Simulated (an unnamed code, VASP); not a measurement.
**SiBBr in VASP and in the unnamed code**

```
CELL_PARAMETERS angstrom
2.93615 0.00000 0.00000
0.00000 2.93615 0.00000
0.00000 0.00000 4.86116
ATOMIC_POSITIONS crystal
Si 0.00000 0.00000 0.50000
B 0.50000 0.50000 0.00000
Br 0.00000 0.00000 0.00000
```

Alike in both runs: task relaxation of cell and atoms; functional PBE; k mesh 6 × 6 × 4; occupations gaussian, width 0.1 eV; no spin polarisation.

|  | VASP | unnamed code |
| --- | --- | --- |
| version | VASP 6.6.1 | unnamed code |
| potentials or method | VASP PAW PBE potentials, release 64 (Si, B, Br), cutoff 600 eV | scalar-relativistic, plane waves, PAW |
| valence electrons in the cell | 14 | 14 |

```csv
,VASP,unnamed code,unnamed code less VASP
"gap on the k mesh at the Fermi level, each at its own relaxed structure (eV)",none,none,-
relaxed volume (Å³/atom),20.94,18.43,-2.508
relaxed cell length with the largest relative difference (Å),3.357,3.115,-0.2427
```

A gap of «none» marks a metal or a gap that the smearing closes. One of these differences is far larger than is usual between the two programs; its cause wasn't traced.

Noted on VASP's run: the volume moved by over 15 %.

How long it took:

- unnamed code: 8.9 s of wall time on 1 thread of an Intel Xeon Platinum 8375C (Ice Lake), started by `dft run input.yaml --threads 1 --pin off --max-ram 2048MiB --backend cpu --events-out ev --progress --plain --runs-dir out`.

Each run was timed once on a host shared with other jobs, which can slow it. The unnamed code's time covers its whole relaxation, of 9 steps. The unnamed code was a development build.
